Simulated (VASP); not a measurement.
# Co2Si (P6_3/mmc) in VASP: further runs, part 2 of 2

VASP 6.6.1. The steps go on from the part before.

### 3 Relaxation of cell and atoms, PBE

This run uses another cell than the first one, of 11.01 Å³/atom.

INCAR reads:

```
SYSTEM = Co2Si
  ALGO = Fast
  EDIFF = 1E-7
  EDIFFG = -0.01
  ENCUT = 600
  GGA = PE
  IBRION = 2
  ISIF = 3
  ISMEAR = 0
  LASPH = .TRUE.
  LCHARG = .FALSE.
  LREAL = .FALSE.
  LWAVE = .FALSE.
  NELM = 100
  NSW = 80
  PREC = Accurate
  SIGMA = 0.1
```

KPOINTS reads:

```
k-points
0
G
  12 12 8
  0 0 0
```

POSCAR reads:

```
Co2Si
1.0
    3.9347165346      0.0000000000      0.0000000000
   -1.9673582673      3.4075644757      0.0000000000
    0.0000000000      0.0000000000      4.9271573201
Co Si
4 2
Direct
    0.6666666667      0.3333333333      0.2500000000
    0.0000000000      0.0000000000      0.5000000000
    0.0000000000      0.0000000000      0.0000000000
    0.3333333333      0.6666666667      0.7500000000
    0.3333333333      0.6666666667      0.2500000000
    0.6666666667      0.3333333333      0.7500000000
```

Potentials or basis: VASP PAW PBE potentials, release 64 (Co, Si).

Run with:

```
$ cat potpaw_PBE.64/Co/POTCAR potpaw_PBE.64/Si/POTCAR > POTCAR
$ mpirun -np 1 vasp_std > vasp.out
```

OUTCAR:

```text
SYSTEM = Co2Si
   EDIFF = 1E-7
   EDIFFG = -0.01
   ENCUT = 600
   GGA = PE
   IBRION = 2
   ISIF = 3
   ISMEAR = 0
   LASPH = .TRUE.
   LREAL = .FALSE.
   NELM = 100
   NSW = 80
   PREC = Accurate

 ion  position               nearest neighbor table
   1  0.667  0.333  0.250-   5 2.27   5 2.27   5 2.27   6 2.46   6 2.46   2 2.58   3 2.58   2 2.58
                             3 2.58   2 2.58   3 2.58
   2  0.000  0.000  0.500-   3 2.46   3 2.46   4 2.58   5 2.58   6 2.58   1 2.58   1 2.58   6 2.58
                             4 2.58   5 2.58   1 2.58   6 2.58   4 2.58   5 2.58
   3  0.000  0.000  0.000-   2 2.46   2 2.46   4 2.58   5 2.58   6 2.58   1 2.58   1 2.58   6 2.58
                             4 2.58   5 2.58   1 2.58   6 2.58   4 2.58   5 2.58
   4  0.333  0.667  0.750-   6 2.27   6 2.27   6 2.27   5 2.46   5 2.46   2 2.58   3 2.58   3 2.58
                             2 2.58   3 2.58   2 2.58
   5  0.333  0.667  0.250-   1 2.27   1 2.27   1 2.27   4 2.46   4 2.46   3 2.58   2 2.58   3 2.58
                             2 2.58   3 2.58   2 2.58
   6  0.667  0.333  0.750-   4 2.27   4 2.27   4 2.27   1 2.46   1 2.46   3 2.58   2 2.58   2 2.58
                             3 2.58   2 2.58   3 2.58

  LATTYP: Found a hexagonal cell.
 ALAT       =     3.9347165346
 C/A-ratio  =     1.2522267555

  Lattice vectors:

 A1 = (   3.9347165346,   0.0000000000,   0.0000000000)
[... 197 lines left out ...]
  -------------------------------------------------------------------------------------
  Total       -3.1965243     -3.1965243     -2.1929024      0.0000000      0.0000000      0.0000000
  in kB      -77.5237248    -77.5237248    -53.1833776      0.0000000      0.0000000      0.0000000
  external PRESSURE =     -69.4102757 kB  Pullay stress =       0.0000000 kB
[... 187 lines left out ...]
--------------------------------------- Ionic step        6  -------------------------------------------

 number of electron      44.0000008 magnetization

 Free energy of the ion-electron system (eV)
  ---------------------------------------------------
  ext. energy  EPLUGINS =         0.00000000
  ---------------------------------------------------
  free energy    TOTEN  =       -41.28623442 eV

  energy without entropy =      -41.25923446  energy(sigma->0) =      -41.27273444

 E-fermi :  11.5312     XC(G=0): -13.1470

 val. band max:       11.5300850990   @ k =   0.3333   0.0000   0.0000
 cond. band min:      11.5369305252   @ k =   0.2500   0.1667   0.1250
 fundamental gap:      0.0068454262
 Fermi energy:        11.5312254241

 k-point     1 :       0.0000    0.0000    0.0000
  band No.  band energies     occupation
      1      -0.7019      2.00000
      2       3.7593      2.00000
      3       5.5131      2.00000
      4       6.8200      2.00000
      5       6.8200      2.00000
      6       8.0729      2.00000
[... 685 lines left out ...]
     25      12.1999      0.00000
     26      14.0324      0.00000

 [... further k-points ...]

------------------------ aborting loop because EDIFF is reached ----------------------------------------

  FORCE on cell =-STRESS in cart. coord.  units (eV):
  Direction    XX          YY          ZZ          XY          YZ          ZX
  --------------------------------------------------------------------------------------
  -------------------------------------------------------------------------------------
  Total       -0.0223765     -0.0223765      0.0261940      0.0000000     -0.0000000      0.0000000
  in kB       -0.5601503     -0.5601503      0.6557137      0.0000000     -0.0000000      0.0000000
  external PRESSURE =      -0.1548623 kB  Pullay stress =       0.0000000 kB
[... 21 lines left out ...]
  FREE ENERGIE OF THE ION-ELECTRON SYSTEM (eV)
  ---------------------------------------------------
  free  energy   TOTEN  =       -41.2862344175 eV

  energy  without entropy=      -41.2592344596  energy(sigma->0) =      -41.27273444

 reached required accuracy - stopping structural energy minimisation
```

CONTCAR:

```text
Co2Si
   1.00000000000000
     3.8879930812017816    0.0000000000000000    0.0000000000000000
    -1.9439965406008908    3.3671007781029747   -0.0000000000000000
     0.0000000000000000    0.0000000000000000    4.8889624490613670
  Co              Si
     4     2
Direct
     0.6666666667000030    0.3333333332999970    0.2500000000000000
     0.0000000000000000    0.0000000000000000    0.5000000000000000
     0.0000000000000000    0.0000000000000000    0.0000000000000000
     0.3333333332999970    0.6666666667000030    0.7500000000000000
     0.3333333332999970    0.6666666667000030    0.2500000000000000
     0.6666666667000030    0.3333333332999970    0.7500000000000000

  0.00000000E+00  0.00000000E+00  0.00000000E+00
  0.00000000E+00  0.00000000E+00  0.00000000E+00
  0.00000000E+00  0.00000000E+00  0.00000000E+00
  0.00000000E+00  0.00000000E+00  0.00000000E+00
  0.00000000E+00  0.00000000E+00  0.00000000E+00
  0.00000000E+00  0.00000000E+00  0.00000000E+00
```

Run time: 8.4 min. Hardware: 1 thread of Intel Xeon 6975P-C (Granite Rapids), shared host; peak memory 0.32 GiB.

Results:

- Free energy: -41.2862 eV
- Relaxed volume: 10.67 Å³/atom
- Relaxed cell: a = 3.888 Å, b = 3.888 Å, c = 4.889 Å, α = 90.00°, β = 90.00°, γ = 120.00°
- Space group after relaxing (to 0.1 Å): P6_3/mmc (No. 194)
- Energy gained by relaxing: 8.0 meV/atom
- Ionic steps: 6
- Pressure after relaxing: 0.0 GPa
- Band gap on the k mesh: zero (bands 22 and 23 overlap by 0.78 eV)

Step by step:
```csv
step,energy change (eV),largest force (eV/Å),pressure (GPa),volume (Å³)
1,0.0000,0.0000,-6.94,66.06
2,0.0239,0.0000,9.87,61.60
3,-0.0478,0.0000,-0.11,64.00
4,-0.0478,0.0000,0.16,63.95
5,-0.0478,0.0000,-0.16,64.04
6,-0.0478,0.0000,-0.02,64.00
```

Final structure:
```
Co Si
1.0
     3.88799    0.00000    0.00000
    -1.94400    3.36710    0.00000
     0.00000    0.00000    4.88896
Co Si
4 2
Direct
  0.66667 0.33333 0.25000
  0.00000 0.00000 0.50000
  0.00000 0.00000 0.00000
  0.33333 0.66667 0.75000
  0.33333 0.66667 0.25000
  0.66667 0.33333 0.75000
```

Levels at points of the mesh, in eV from the Fermi level:
```
           k point  band 19  band 20  band 21  band 22  band 23  band 24  band 25  band 26
(0.00, 0.00, 0.00)    -0.43    -0.32     0.35     0.35     1.05     3.50     3.65     3.66
(0.50, 0.00, 0.00)    -0.71    -0.56    -0.54    -0.28    -0.11     0.27     0.36     2.23
(0.00, 0.00, 0.50)    -0.33    -0.33    -0.33    -0.33     2.94     2.94     4.19     4.19
(0.50, 0.00, 0.50)    -0.87    -0.87    -0.37    -0.37     0.03     0.03     1.93     1.93
```

Spin polarisation is off, so any magnetic state and its effect on volume and gap are missing.
